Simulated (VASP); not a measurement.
# Pd (Fm-3m) in VASP: further runs, part 2 of 3

VASP 6.6.1. Earlier steps stand in the parts before.

## (3) Electric field gradients, PBEsol

The input, INCAR:

```
SYSTEM = Pd
  PREC = Accurate
  ENCUT = 400
  EDIFF = 1E-8
  ISMEAR = -1
  SIGMA = 0.05
  LREAL = .FALSE.
  LASPH = .TRUE.
  NELM = 120
  ALGO = Normal
  ISIF = 2
  LWAVE = .FALSE.
  LCHARG = .FALSE.
  GGA = PS
  LEFG = .TRUE.
  NBANDS = 50
  GGA_COMPAT = .FALSE.
```

The input, KPOINTS:

```
Automatic mesh
0
G
  3 3 3
  0 0 0
```

The input, POSCAR:

```
Pd
1.0
    0.0000000000      3.8930000000      3.8930000000
    3.8930000000      0.0000000000      3.8930000000
    3.8930000000      3.8930000000      0.0000000000
Pd
8
Direct
    0.0000000000      0.0000000000      0.0000000000
    0.0000000000      0.0000000000      0.5000000000
    0.0000000000      0.5000000000      0.0000000000
    0.0000000000      0.5000000000      0.5000000000
    0.5000000000      0.0000000000      0.0000000000
    0.5000000000      0.0000000000      0.5000000000
    0.5000000000      0.5000000000      0.0000000000
    0.5000000000      0.5000000000      0.5000000000
```

Potentials or basis: VASP PAW PBE potentials, release 64 (Pd).

Started as:

```sh
> cat potpaw_PBE.64/Pd/POTCAR > POTCAR
> mpirun -np 1 vasp_std > vasp.out
```

OUTCAR:

```text
SYSTEM = Pd
   PREC = Accurate
   ENCUT = 400
   EDIFF = 1E-8
   ISMEAR = -1
   LREAL = .FALSE.
   LASPH = .TRUE.
   NELM = 120
   ISIF = 2
   GGA = PS

 ion  position               nearest neighbor table
   1  0.000  0.000  0.000-   2 2.75   3 2.75   5 2.75   2 2.75   4 2.75   6 2.75   3 2.75   4 2.75
                             7 2.75   5 2.75   6 2.75   7 2.75
   2  0.000  0.000  0.500-   1 2.75   4 2.75   6 2.75   1 2.75   3 2.75   5 2.75   3 2.75   4 2.75
                             8 2.75   5 2.75   6 2.75   8 2.75
   3  0.000  0.500  0.000-   1 2.75   4 2.75   7 2.75   2 2.75   4 2.75   8 2.75   1 2.75   2 2.75
                             5 2.75   5 2.75   7 2.75   8 2.75
   4  0.000  0.500  0.500-   2 2.75   3 2.75   8 2.75   1 2.75   3 2.75   7 2.75   1 2.75   2 2.75
                             6 2.75   6 2.75   7 2.75   8 2.75
   5  0.500  0.000  0.000-   1 2.75   6 2.75   7 2.75   2 2.75   6 2.75   8 2.75   3 2.75   7 2.75
                             8 2.75   1 2.75   2 2.75   3 2.75
   6  0.500  0.000  0.500-   2 2.75   5 2.75   8 2.75   1 2.75   5 2.75   7 2.75   4 2.75   7 2.75
                             8 2.75   1 2.75   2 2.75   4 2.75
   7  0.500  0.500  0.000-   3 2.75   5 2.75   8 2.75   4 2.75   6 2.75   8 2.75   1 2.75   5 2.75
                             6 2.75   1 2.75   3 2.75   4 2.75
   8  0.500  0.500  0.500-   4 2.75   6 2.75   7 2.75   3 2.75   5 2.75   7 2.75   2 2.75   5 2.75
                             6 2.75   2 2.75   3 2.75   4 2.75
[... 6 lines left out ...]
 A1 = (   0.0000000000,   3.8930000000,   3.8930000000)
 A2 = (   3.8930000000,   0.0000000000,   3.8930000000)
 A3 = (   3.8930000000,   3.8930000000,   0.0000000000)

Analysis of symmetry for initial positions (statically):
=====================================================================
 Subroutine PRICEL returns following result:

  LATTYP: Found a face centered cubic cell.
 ALAT       =     3.8930000000

  Lattice vectors:

 A1 = (   0.0000000000,   1.9465000000,   1.9465000000)
 A2 = (   1.9465000000,   0.0000000000,   1.9465000000)
 A3 = (   1.9465000000,   1.9465000000,   0.0000000000)

[... 393 lines left out ...]
     3.893000000  3.893000000  0.000000000     0.128435654  0.128435654 -0.128435654

 POSITION                                       TOTAL-FORCE (eV/Angst)
 -----------------------------------------------------------------------------------
      0.00000      0.00000      0.00000         0.000000     -0.000000     -0.000000
      1.94650      1.94650      0.00000         0.000000     -0.000000      0.000000
      1.94650      0.00000      1.94650         0.000000     -0.000000      0.000000
      3.89300      1.94650      1.94650         0.000000     -0.000000     -0.000000
      0.00000      1.94650      1.94650        -0.000000      0.000000      0.000000
      1.94650      3.89300      1.94650        -0.000000     -0.000000     -0.000000
      1.94650      1.94650      3.89300        -0.000000     -0.000000      0.000000
      3.89300      3.89300      3.89300        -0.000000      0.000000     -0.000000
 -----------------------------------------------------------------------------------
    total drift:                                0.000000      0.000000      0.000000

  FREE ENERGIE OF THE ION-ELECTRON SYSTEM (eV)
  ---------------------------------------------------
  free  energy   TOTEN  =       -47.8678232817 eV

  energy  without entropy=      -47.7213051405  energy(sigma->0) =      -47.79456421

 Electric field gradients (V/A^2)
---------------------------------------------------------------------
 ion       V_xx      V_yy      V_zz      V_xy      V_xz      V_yz
---------------------------------------------------------------------
   1      -0.000    -0.000     0.000     0.001     0.001     0.001
   2      -0.000    -0.000     0.000     0.001     0.001     0.001
   3      -0.000    -0.000     0.000     0.001     0.001     0.001
   4      -0.000    -0.000     0.000     0.001     0.001     0.001
   5      -0.000    -0.000     0.000     0.001     0.001     0.001
   6      -0.000    -0.000     0.000     0.001     0.001     0.001
   7      -0.000    -0.000     0.000     0.001     0.001     0.001
   8      -0.000    -0.000     0.000     0.001     0.001     0.001
---------------------------------------------------------------------

 Electric field gradients after diagonalization (V/A^2)
 (convention: |V_zz| > |V_xx| > |V_yy|)
----------------------------------------------------------------------
 ion       V_xx      V_yy      V_zz     asymmetry (V_yy - V_xx)/ V_zz
----------------------------------------------------------------------
   1      -0.001    -0.001     0.001       0.000
   2      -0.001    -0.001     0.001       0.000
   3      -0.001    -0.001     0.001       0.000
   4      -0.001    -0.001     0.001       0.000
   5      -0.001    -0.001     0.001       0.000
   6      -0.001    -0.001     0.001       0.000
   7      -0.001    -0.001     0.001       0.000
   8      -0.001    -0.001     0.001       0.000
----------------------------------------------------------------------

           NMR quadrupolar parameters

 Cq : quadrupolar parameter    Cq=e*Q*V_zz/h
 eta: asymmetry parameters     (V_yy - V_xx)/ V_zz
 Q  : nuclear electric quadrupole moment in mb (millibarn)
----------------------------------------------------------------------
 ion       Cq(MHz)       eta       Q (mb)
----------------------------------------------------------------------
   1       0.000       0.000       1.000
   2       0.000       0.000       1.000
   3       0.000       0.000       1.000
   4       0.000       0.000       1.000
   5       0.000       0.000       1.000
   6       0.000       0.000       1.000
   7       0.000       0.000       1.000
   8       0.000       0.000       1.000
----------------------------------------------------------------------
```

Run time: 19 s. Hardware: 1 thread of Intel Xeon 8481C, shared host; peak memory 0.2 GiB.

Results:

```yaml
Free_energy: -47.8678 eV
Pressure: -4.7 GPa
Band_gap_on_the_k_mesh: zero (bands 40 and 41 overlap by 0.48 eV)
Largest_electric_field_gradient_by_atom: under 0.05 V/Å² on every atom
```

Caveat: the k points lie up to 0.47 Å⁻¹ apart; the PAW data sets were made with another functional, which shifts forces and pressure a little.

## (4) Electric field gradients, PBEsol

The input, INCAR:

```
ALGO = Normal
EDIFF = 1E-8
ENCUT = 400
GGA = PS
GGA_COMPAT = F
ISIF = 2
ISMEAR = -1
LASPH = T
LCHARG = F
LEFG = T
LREAL = F
LWAVE = F
NBANDS = 11
NELM = 120
PREC = Accurate
SIGMA = 0.05
```

The input, KPOINTS:

```
k-points
0
Gamma
  14 14 14
```

The input, POSCAR:

```
Pd
1.0
    0.0000000000      1.9465000000      1.9465000000
    1.9465000000      0.0000000000      1.9465000000
    1.9465000000      1.9465000000      0.0000000000
Pd
1
Direct
    0.0000000000      0.0000000000      0.0000000000
```

Potentials or basis: VASP PAW PBE potentials, release 64 (Pd).

Started as:

```sh
> cat potpaw_PBE.64/Pd/POTCAR > POTCAR
> mpirun -np 1 vasp_std > vasp.out
```

OUTCAR:

```text
EDIFF = 1E-8
   ENCUT = 400
   GGA = PS
   ISIF = 2
   ISMEAR = -1
   LASPH = T
   LREAL = F
   NELM = 120
   PREC = Accurate

 ion  position               nearest neighbor table
   1  0.000  0.000  0.000-

  LATTYP: Found a face centered cubic cell.
 ALAT       =     3.8930000000

  Lattice vectors:

 A1 = (   0.0000000000,   1.9465000000,   1.9465000000)
[... 544 lines left out ...]
 -----------------------------------------------------------------------------------
    total drift:                               -0.000000     -0.000000      0.000000

  FREE ENERGIE OF THE ION-ELECTRON SYSTEM (eV)
  ---------------------------------------------------
  free  energy   TOTEN  =        -5.9593164935 eV

  energy  without entropy=       -5.9360828441  energy(sigma->0) =       -5.94769967

 Electric field gradients (V/A^2)
---------------------------------------------------------------------
 ion       V_xx      V_yy      V_zz      V_xy      V_xz      V_yz
---------------------------------------------------------------------
   1       0.000     0.000    -0.000     0.001     0.001     0.001
---------------------------------------------------------------------

 Electric field gradients after diagonalization (V/A^2)
 (convention: |V_zz| > |V_xx| > |V_yy|)
----------------------------------------------------------------------
 ion       V_xx      V_yy      V_zz     asymmetry (V_yy - V_xx)/ V_zz
----------------------------------------------------------------------
   1      -0.001    -0.001     0.001       0.000
----------------------------------------------------------------------

           NMR quadrupolar parameters

 Cq : quadrupolar parameter    Cq=e*Q*V_zz/h
 eta: asymmetry parameters     (V_yy - V_xx)/ V_zz
 Q  : nuclear electric quadrupole moment in mb (millibarn)
----------------------------------------------------------------------
 ion       Cq(MHz)       eta       Q (mb)
----------------------------------------------------------------------
   1       0.000       0.000       1.000
----------------------------------------------------------------------
```

OSZICAR:

```text
N       E                     dE             d eps       ncg     rms          rms(c)
DAV:   1     0.340230554418E+02    0.34023E+02   -0.43569E+03  2304   0.681E+02
DAV:   2    -0.591340122832E+01   -0.39936E+02   -0.38688E+02  2627   0.161E+02
DAV:   3    -0.635407863364E+01   -0.44068E+00   -0.43880E+00  2720   0.180E+01
DAV:   4    -0.635617474494E+01   -0.20961E-02   -0.20958E-02  2771   0.131E+00
DAV:   5    -0.635619809810E+01   -0.23353E-04   -0.23351E-04  2980   0.121E-01    0.835E+00
DAV:   6    -0.597420307542E+01    0.38200E+00   -0.15852E+00  2798   0.102E+01    0.372E+00
DAV:   7    -0.596397334987E+01    0.10230E-01   -0.29871E-02  3016   0.103E+00    0.199E+00
DAV:   8    -0.595937563092E+01    0.45977E-02   -0.20045E-03  2806   0.441E-01    0.114E-01
DAV:   9    -0.595931202750E+01    0.63603E-04   -0.33509E-04  3080   0.152E-01    0.185E-02
DAV:  10    -0.595931712966E+01   -0.51022E-05   -0.69244E-06  2861   0.242E-02    0.117E-02
DAV:  11    -0.595931642733E+01    0.70233E-06   -0.23936E-07  3048   0.463E-03    0.113E-03
DAV:  12    -0.595931648206E+01   -0.54728E-07   -0.11011E-08  2111   0.760E-04    0.253E-04
DAV:  13    -0.595931649283E+01   -0.10776E-07   -0.36972E-10  1876   0.130E-04    0.255E-05
DAV:  14    -0.595931649354E+01   -0.70861E-09   -0.36954E-11  1804   0.498E-05
   1 F= -.59593165E+01 E0= -.59476997E+01  d E =-.232336E-01
```

stdout:

```text
POSCAR found type information on POSCAR Pd
 POSCAR found :  1 types and       1 ions
 scaLAPACK will be used
 -----------------------------------------------------------------------------
|                                                                             |
|                                                                             |
|     You enforced a specific xc type in the INCAR file but a different       |
|     I HOPE YOU KNOW WHAT YOU ARE DOING!                                     |
|                                                                             |
 -----------------------------------------------------------------------------

 LDA part: xc-table for (Slater+PW92), standard interpolation
 POSCAR, INCAR and KPOINTS ok, starting setup
 FFT: planning ... GRIDC
 FFT: planning ... GRID_SOFT
 FFT: planning ... GRID
 WAVECAR not read
 entering main loop
ion   1
```

Wall time 13 s (1 thread of Intel Xeon (Emerald Rapids), shared host); peak memory 0.12 GiB.

Results:

```
Free energy                             : -5.9593 eV
Pressure                                : -3.1 GPa
Band gap on the k mesh                  : zero (bands 5 and 6 overlap by 1.59 eV)
Largest electric field gradient by atom : under 0.05 V/Å² on every atom
```

Levels at points of the mesh, in eV from the Fermi level:
```tsv
k point	band 2	band 3	band 4	band 5	band 6	band 7	band 8	band 9
(0.00, 0.00, 0.00)	-2.86	-2.86	-2.86	-1.22	-1.22	17.13	21.90	21.90
(0.50, 0.00, 0.00)	-2.90	-2.90	-0.02	-0.02	0.92	7.26	16.48	21.01
(0.50, 0.50, 0.00)	-5.14	-0.04	0.29	0.29	3.25	10.71	13.11	13.11
```

Caveat: the cell stands under tension; the PAW data sets were made with another functional, which shifts forces and pressure a little.

[end of part 2 of 3]
